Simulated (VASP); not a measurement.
Wanted: the native input for a VASP 6.6.1 run.

| Property | Result |
| --- | --- |
| Task | electric field gradients |
| Functional | PBEsol |
| Potentials or basis | VASP PAW PBE potentials, release 64 (Re) |
| Cutoff | 520 eV |
| k mesh | 12 × 12 × 12 |
| Occupations | fermi-dirac, width 0.08 eV |
| Spin | no spin polarisation |
| Dipole correction | no |
| Further INCAR settings | ALGO = Normal; EDIFF = 1e-08; NBANDS = 10 |

The structure of Re lies in POSCAR:

```
Re
1.0
    2.5803325610      0.0000000000      0.0000000000
    0.0000000000      2.5803325610      0.0000000000
    0.0000000000      0.0000000000      2.5803325610
Re
1
Direct
    0.0000000000      0.0000000000      0.0000000000
```

This isn't the form of Re at room conditions, which is hcp.

One way to write it, as run:

INCAR

```
PREC = Accurate
ENCUT = 520
EDIFF = 1E-8
ISMEAR = -1
SIGMA = 0.08
LREAL = F
LASPH = T
NELM = 120
ALGO = Normal
ISIF = 2
LWAVE = F
LCHARG = F
GGA = PS
LEFG = T
NBANDS = 10
GGA_COMPAT = F
```

KPOINTS

```
Automatic mesh
0
Gamma
  12 12 12
```

Potentials or basis: VASP PAW PBE potentials, release 64 (Re).

The run is started by

```bash
$ cat potpaw_PBE.64/Re/POTCAR > POTCAR
$ mpirun -np 1 vasp_std > vasp.out
```

It gave:

```yaml
Pressure: -8.9 GPa
Band_gap_on_the_k_mesh: zero (an odd number of electrons rules out a gap without spin polarisation)
Largest_electric_field_gradient_by_atom: under 0.05 V/Å² on every atom
```

Caveat: the cell stands under tension; the PAW data sets were made with another functional, which shifts forces and pressure a little; spin-orbit coupling is left out, which moves the levels of the heavy elements.

Wall time 17 s on 1 thread of Intel(R) Xeon(R) Processor (Emerald Rapids) (shared host), peak memory 0.13 GiB.
